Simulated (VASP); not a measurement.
Wanted: the native input for a VASP 6.6.1 run.

```yaml
Task: single point
Functional: r2SCAN
Dispersion: rVV10
Potentials_or_basis: VASP PAW PBE potentials, release 64 (In_d, Sb, N)
Cutoff: 660 eV
k_mesh: 8 × 8 × 8
Occupations: fermi-dirac, width 0.03 eV
Spin: no spin polarisation
Dipole_correction: no
Further_INCAR_settings: ALGO = Normal; EDIFF = 1e-06; NBANDS = 28
```

InSb2N3:

```xyz
6
Lattice="-1.7034 2.4496 5.1676 1.7034 -2.4496 5.1676 1.7034 2.4496 -5.1676" Properties=species:S:1:pos:R:3 pbc="T T T"
In    0.0000    0.0000    0.0000
Sb    0.0000    0.0000    6.8471
Sb    0.0000    0.0000    3.4880
N     0.0000    2.4496    0.0000
N     1.7034    0.0000    1.5718
N     0.0000    2.4496    3.5958
```

One way to write it, as run:

POSCAR

```
InSb2N3
1.0
   -1.7034328202      2.4496313583      5.1675821131
    1.7034328202     -2.4496313583      5.1675821131
    1.7034328202      2.4496313583     -5.1675821131
In Sb N
1 2 3
Direct
    0.0000000000      0.0000000000      0.0000000000
    0.6625089061      0.6625089061      0.0000000000
    0.3374910939      0.3374910939      0.0000000000
    0.5000000000      0.0000000000      0.5000000000
    0.1520805805      0.6520805805      0.5000000000
    0.8479194195      0.3479194195      0.5000000000
```

INCAR.step1

```
  PREC = Accurate
  ENCUT = 660
  ISMEAR = -1
  SIGMA = 0.03
  LREAL = False
  LASPH = True
  NELM = 120
  NBANDS = 28
  GGA = PE
  ALGO = Normal
  EDIFF = 1E-5
  LWAVE = True
  LCHARG = False
  GGA_COMPAT = False
```

INCAR.step2

```
  PREC = Accurate
  ENCUT = 660
  EDIFF = 1E-6
  ISMEAR = -1
  SIGMA = 0.03
  LREAL = False
  LASPH = True
  NELM = 120
  ALGO = Normal
  ISIF = 2
  LWAVE = False
  LCHARG = False
  METAGGA = R2SCAN
  LMIXTAU = True
  LUSE_VDW = True
  IVDW_NL = 2
  BPARAM = 11.95
  CPARAM = 0.0093
  NBANDS = 28
  ISTART = 1
  GGA_COMPAT = False
```

KPOINTS

```
Automatic mesh
0
Gamma
  8 8 8
```

Potentials or basis: VASP PAW PBE potentials, release 64 (In_d, Sb, N).

Run with:

```sh
$ cat potpaw_PBE.64/In_d/POTCAR potpaw_PBE.64/Sb/POTCAR potpaw_PBE.64/N/POTCAR > POTCAR
$ cp INCAR.step1 INCAR
$ mpirun -np 1 vasp_std > vasp.out
$ cp INCAR.step2 INCAR
$ mpirun -np 1 vasp_std > vasp.out
```

Results of the run:

The pressure is 0.0 GPa. The largest force is 0.067 eV/Å and the band gap on the k mesh is zero (bands 19 and 20 overlap by 0.41 eV).

Caveat: semilocal functionals underestimate gaps, and a narrow one can read as zero; the PAW data sets were made with another functional, which shifts forces and pressure a little; spin-orbit coupling is left out, which moves the levels of the heavy elements.

Run time: 33 min on 1 thread of Oxide Virtual Turin-like Processor, on a shared host, peak memory 1 GiB.
